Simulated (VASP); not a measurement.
# TaNbSi (P1) in VASP: further runs

TaNbSi is run at these levels: PBE; tasks: single point.

Program: VASP 6.6.1. These are calculated values, not measurements. Logs are shortened: lines on timing, memory, paths and dates and some standing lists are left out, and cuts for length are marked.

## (1) The cell of the first run

The typed cell holds 9 atoms: a = 6.644 Å, b = 6.644 Å, c = 3.679 Å, α = 90.00°, β = 90.00°, γ = 120.00°.

## (2) Single point, PBE

INCAR reads:

```
SYSTEM = TaNbSi
PREC = Accurate ; ENCUT = 520
EDIFF = 1E-6 ; ISMEAR = 0
SIGMA = 0.1 ; LREAL = .False.
LASPH = .True. ; NELM = 100
ALGO = Normal ; ISIF = 2
LWAVE = .False. ; LCHARG = .False.
GGA = PE ; NBANDS = 52
```

KPOINTS reads:

```
regular mesh
0
Gamma
  3 3 4
  0 0 0
```

POSCAR reads:

```
TaNbSi
1.0
    6.6435154100      0.0000002400      0.0000000000
   -3.3217570000      5.7534535200      0.0000000000
    0.0000000000      0.0000000000      3.6789910000
Nb Ta Si
3 3 3
Direct
    0.6005143826      0.0119691340      0.4744569911
    0.4242481698      0.4096031870      0.5072132549
   -0.0065293510      0.5790935809      0.4940351852
    0.2388720964     -0.0075040247      0.0013683100
    0.7490543327      0.7474381787     -0.0073612575
    0.0077931726      0.2624587116      0.0196113554
    0.3348575481      0.6662655579     -0.0065319540
    0.6572811721      0.3115702310     -0.0138184627
   -0.0248756021      0.0045447497      0.5129759763
```

Potentials or basis: VASP PAW PBE potentials, release 64 (Nb_sv, Ta_pv, Si).

Run with:

```bash
$ cat potpaw_PBE.64/Nb_sv/POTCAR potpaw_PBE.64/Ta_pv/POTCAR potpaw_PBE.64/Si/POTCAR > POTCAR
$ mpirun -np 1 vasp_std > vasp.out
```

OUTCAR:

```text
SYSTEM = TaNbSi
   PREC = Accurate
   ENCUT = 520
   EDIFF = 1E-6
   ISMEAR = 0
   LREAL = .False.
   LASPH = .True.
   NELM = 100
   ISIF = 2
   GGA = PE

 ion  position               nearest neighbor table
   1  0.601  0.012  0.474-   9 2.52   8 2.57   8 2.63   7 2.73   7 2.83   6 2.90   4 2.92   5 2.99
                             4 3.04   5 3.07   6 3.10
   2  0.424  0.410  0.507-   8 2.63   7 2.73   8 2.74   7 2.80   5 2.84   9 2.85   5 2.90   4 3.01
                             6 3.02   4 3.04   6 3.08
   3  0.993  0.579  0.494-   8 2.73   7 2.75   7 2.75   8 2.77   6 2.77   9 2.89   6 2.89   4 3.00
                             5 3.01   5 3.02   4 3.03
   4  0.239  0.992  0.001-   8 2.52   9 2.54   7 2.55   9 2.60   5 2.82   6 2.89   1 2.92   3 3.00
                             2 3.01   3 3.03   1 3.04   2 3.04
   5  0.749  0.747  0.993-   9 2.39   9 2.50   7 2.53   8 2.64   4 2.82   2 2.84   2 2.90   6 2.96
                             1 2.99   3 3.01   3 3.02   1 3.07
   6  0.008  0.262  0.020-   9 2.43   9 2.47   7 2.47   8 2.51   3 2.77   4 2.89   3 2.89   1 2.90
                             5 2.96   2 3.02   2 3.08   1 3.10
   7  0.335  0.666  0.993-   6 2.47   5 2.53   4 2.55   1 2.73   2 2.73   3 2.75   3 2.75   2 2.80
                             1 2.83
   8  0.657  0.312  0.986-   6 2.51   4 2.52   1 2.57   1 2.63   2 2.63   5 2.64   3 2.73   2 2.74
                             3 2.77
   9  0.975  0.005  0.513-   5 2.39   6 2.43   6 2.47   5 2.50   1 2.52   4 2.54   4 2.60   2 2.85
                             3 2.89

  LATTYP: Found a hexagonal cell.
 ALAT       =     6.6435154100
 C/A-ratio  =     0.5537717267

  Lattice vectors:

 A1 = (   6.6435154100,   0.0000002400,   0.0000000000)
 A2 = (  -3.3217570000,   5.7534535200,   0.0000000000)
 A3 = (   0.0000000000,   0.0000000000,   3.6789910000)

Analysis of symmetry for initial positions (statically):
=====================================================================
 Subroutine PRICEL returns:
 Original cell was already a primitive cell.

 Routine SETGRP: Setting up the symmetry group for a
 hexagonal supercell.

 Subroutine GETGRP returns: Found  1 space group operations
 (whereof  1 operations were pure point group operations)
 out of a pool of 24 trial point group operations.

The static configuration has the point symmetry C_1 .

Analysis of symmetry for dynamics (positions and initial velocities):
=====================================================================
 Subroutine PRICEL returns:
 Original cell was already a primitive cell.

 Routine SETGRP: Setting up the symmetry group for a
 hexagonal supercell.

 Subroutine GETGRP returns: Found  1 space group operations
 (whereof  1 operations were pure point group operations)
 out of a pool of 24 trial point group operations.

The dynamic configuration has the point symmetry C_1 .

 Subroutine INISYM returns: Found  1 space group operations
 (whereof  1 operations are pure point group operations),
 and found     1 'primitive' translations

----------------------------------------------------------------------------------------

                                     Primitive cell

  volume of cell :     140.6227

  direct lattice vectors                    reciprocal lattice vectors
     6.643515410  0.000000240  0.000000000     0.150522715  0.086904306  0.000000000
    -3.321757000  5.753453520  0.000000000    -0.000000006  0.173808648  0.000000000
     0.000000000  0.000000000  3.678991000     0.000000000  0.000000000  0.271813658

  length of vectors
     6.643515410  6.643515408  3.678991000     0.173808648  0.173808648  0.271813658

  position of ions in fractional coordinates (direct lattice)
     0.600514383  0.011969134  0.474456991
     0.424248170  0.409603187  0.507213255
     0.993470649  0.579093581  0.494035185
     0.238872096  0.992495975  0.001368310
     0.749054333  0.747438179  0.992638742
     0.007793173  0.262458712  0.019611355
     0.334857548  0.666265558  0.993468046
     0.657281172  0.311570231  0.986181537
     0.975124398  0.004544750  0.512975976

  ion indices of the primitive-cell ions
   primitive index   ion index
                 1           1
                 2           2
                 3           3
                 4           4
                 5           5
                 6           6
                 7           7
                 8           8
                 9           9

----------------------------------------------------------------------------------------

 KPOINTS: regular mesh

Automatic generation of k-mesh.
 Grid dimensions read from file:
 generate k-points for:    3    3    4

 Generating k-lattice:

  Cartesian coordinates                     Fractional coordinates (reciprocal lattice)
     0.050174238  0.028968102  0.000000000     0.333333333  0.000000000  0.000000000
    -0.000000002  0.057936216  0.000000000     0.000000000  0.333333333  0.000000000
     0.000000000  0.000000000  0.067953414     0.000000000  0.000000000  0.250000000

  Length of vectors
     0.057936216  0.057936216  0.067953414

  Shift w.r.t. Gamma in fractional coordinates (k-lattice)
     0.000000000  0.000000000  0.000000000

 Subroutine IBZKPT returns following result:
 ===========================================

 Found     19 irreducible k-points:

 Following reciprocal coordinates:
            Coordinates               Weight
  0.000000  0.000000  0.000000      1.000000
  0.333333  0.000000  0.000000      2.000000
 -0.000000  0.333333  0.000000      2.000000
 -0.333333  0.333333  0.000000      2.000000
  0.333333  0.333333  0.000000      2.000000
  0.000000  0.000000  0.250000      2.000000
[... 11 lines left out ...]
 -0.333333  0.333333  0.500000      2.000000
  0.333333  0.333333  0.500000      2.000000
   k-points           NKPTS =     19   k-points in BZ     NKDIM =     19   number of bands    NBANDS=     52
   number of dos      NEDOS =    301   number of ions     NIONS =      9
   total plane-waves  NPLWV =  70000
   dimension x,y,z NGX =    50 NGY =   50 NGZ =   28
   dimension x,y,z NGXF=   100 NGYF=  100 NGZF=   56
   ions per type =               3   3   3
   NGX,Y,Z   is equivalent  to a cutoff of  12.51, 12.51, 12.65 a.u.
   NGXF,Y,Z  is equivalent  to a cutoff of  25.02, 25.02, 25.31 a.u.
 SYSTEM =  TaNbSi
   PREC   = accura    normal or accurate (medium, high low for compatibility)
   ISTART =      0    job   : 0-new  1-cont  2-samecut
   ICHARG =      2    charge: 1-file 2-atom 10-const
   ISPIN  =      1    spin polarized calculation?
   LNONCOLLINEAR =      F non collinear calculations
   LSORBIT =      F    spin-orbit coupling
   LASPH  =      T    aspherical Exc in radial PAW
   ENCUT  =  520.0 eV  38.22 Ry    6.18 a.u.  12.35 12.35  6.84*2*pi/ulx,y,z
   NELM   =    100;   NELMIN=  2; NELMDL= -5     # of ELM steps
   EDIFF  = 0.1E-05   stopping-criterion for ELM
   LREAL  =      F    real-space projection
   EDIFFG = 0.1E-04   stopping-criterion for IOM
   NSW    =      0    number of steps for IOM
   IBRION =     -1    ionic relax: 0-MD 1-quasi-New 2-CG
   NFREE  =      0    steps in history (QN), initial steepest desc. (CG)
   ISIF   =      2    stress and relaxation
   ISYM   =      2    0-nonsym 1-usesym 2-fastsym
   POTIM  = 0.5000    time-step for ionic-motion
   TEBEG  =    0.0;   TEEND  =   0.0 temperature during run
   PSTRESS=    0.0 pullay stress
   NELECT =      84.0000    total number of electrons
   NUPDOWN=      -1.0000    fix difference up-down
   EMIN   =  10.00;   EMAX   =-10.00  energy-range for DOS
   EFERMI =   0.00;   METHOD = LEGACY
   ISMEAR =     0;   SIGMA  =   0.10  broadening in eV -4-tet -1-fermi 0-gaus
   EFERMI_NEDOS =   21; number of points for ismear=-14 and -15
   IALGO  =     38    algorithm
   IMIX   =      4    mixing-type and parameters
     AMIX     =   0.40;   BMIX     =  1.00
     AMIX_MAG =   1.60;   BMIX_MAG =  1.00
  volume/ion in A,a.u.               =      15.62       105.44
  Fermi-wavevector in a.u.,A,eV,Ry     =   1.378741  2.605444 25.863695  1.900928
  Thomas-Fermi vector in A             =   2.503775
   LORBIT       =      0    0 simple, 1 ext, 2 COOP (PROOUT), +10 PAW based schemes
   GGA     = PE    functional components
   LHFCALC =     F    Hartree Fock is set to
   AEXX    =    0.0000 exact exchange contribution
   IVDW    =     0    specifies the selected vdW correction
   LEPSILON=     F    determine dielectric tensor
   LRPA    =     F    only Hartree local field effects (RPA)
 non-spin polarized calculation
 Gauss-broadening in eV      SIGMA  =   0.10
  energy-cutoff  :      520.00
  volume of cell :      140.62
 maximum number of plane-waves:      3818
 NGX is ok and might be reduce to    50
   NGX = 25   NGY = 25   NGZ = 13

 number of electron      83.9999999 magnetization

 Free energy of the ion-electron system (eV)
  ---------------------------------------------------
  ext. energy  EPLUGINS =         0.00000000
  ---------------------------------------------------
  free energy    TOTEN  =       -85.35121864 eV

  energy without entropy =      -85.31504092  energy(sigma->0) =      -85.33312978

 E-fermi :   9.9459     XC(G=0): -12.4961

 val. band max:        9.9302795165   @ k =   0.3333   0.3333   0.5000
 cond. band min:       9.9589251975   @ k =  -0.0000   0.3333   0.5000
 fundamental gap:      0.0286456810
 Fermi energy:         9.9459104633

 k-point     1 :       0.0000    0.0000    0.0000
  band No.  band energies     occupation
      1     -44.9849      2.00000
      2     -44.9650      2.00000
      3     -44.8988      2.00000
      4     -24.4428      2.00000
      5     -24.2242      2.00000
      6     -24.2009      2.00000
[... 44 lines left out ...]
     51      12.4534      0.00000
     52      12.8620      0.00000
[... 988 lines left out ...]
     51      12.3517      0.00000
     52      12.4790      0.00000

------------------------ aborting loop because EDIFF is reached ----------------------------------------

  FORCE on cell =-STRESS in cart. coord.  units (eV):
  Direction    XX          YY          ZZ          XY          YZ          ZX
  --------------------------------------------------------------------------------------
  -------------------------------------------------------------------------------------
  Total       18.9160756     19.7498543      4.3889498      0.5211487     -1.4481740      0.5506641
  in kB      215.5193827    225.0189994     50.0052853      5.9376821    -16.4997001      6.2739640
  external PRESSURE =     163.5145558 kB  Pullay stress =       0.0000000 kB

 VOLUME and BASIS-vectors are now :
 -----------------------------------------------------------------------------
  energy-cutoff  :      520.00
  volume of cell :      140.62
      direct lattice vectors                 reciprocal lattice vectors
     6.643515410  0.000000240  0.000000000     0.150522715  0.086904306  0.000000000
    -3.321757000  5.753453520  0.000000000    -0.000000006  0.173808648  0.000000000
     0.000000000  0.000000000  3.678991000     0.000000000  0.000000000  0.271813658

 POSITION                                       TOTAL-FORCE (eV/Angst)
 -----------------------------------------------------------------------------------
      3.94977      0.06886      1.74552        -1.347690     -0.932305      0.854822
      1.45790      2.35663      1.86603        -0.152749     -0.159977     -0.511236
      4.67653      3.33179      1.81755         0.175740      0.301469      0.289798
     -1.70988      5.71028      0.00503        -0.345046     -0.029246      0.064289
      2.49355      4.30035      3.65191         0.031184     -1.559523      0.934157
     -0.82005      1.51004      0.07215        -0.065831      0.148058     -0.893885
      0.01146      3.83333      3.65496        -0.017137      0.839758     -0.022171
      3.33170      1.79261      3.62815        -0.332444      1.323757      0.097219
      6.46316      0.02615      1.88723         2.053973      0.068010     -0.812993
 -----------------------------------------------------------------------------------
    total drift:                                0.000177     -0.000153      0.000309

  FREE ENERGIE OF THE ION-ELECTRON SYSTEM (eV)
  ---------------------------------------------------
  free  energy   TOTEN  =       -85.3512186442 eV

  energy  without entropy=      -85.3150409160  energy(sigma->0) =      -85.33312978
```

It took 2.7 min on 1 thread of Intel Xeon Platinum 8375C at 2.90GHz (Ice Lake), shared host; peak memory 0.32 GiB.

What came out:

```
Free energy            : -85.3512 eV
Pressure               : 16.4 GPa
Largest force          : 2.210 eV/Å
Band gap on the k mesh : zero (bands 42 and 43 overlap by 0.38 eV)
```

Forces on the atoms (eV/Å):
```
Nb  -1.348 -0.932  0.855
Nb  -0.153 -0.160 -0.511
Nb   0.176  0.301  0.290
Ta  -0.345 -0.029  0.064
Ta   0.031 -1.560  0.934
Ta  -0.066  0.148 -0.894
Si  -0.017  0.840 -0.022
Si  -0.332  1.324  0.097
Si   2.054  0.068 -0.813
```

Stress tensor (GPa, compression positive):
```
21.55  0.59  0.63
 0.59 22.50 -1.65
 0.63 -1.65  5.00
```

Caveat: the k points lie up to 0.43 Å⁻¹ apart; spin-orbit coupling is left out, which moves the levels of the heavy elements; forces of over 1 eV/Å act on the atoms, so gaps and moduli don't describe the material at rest.

(Part 1 of 2 ends here.)
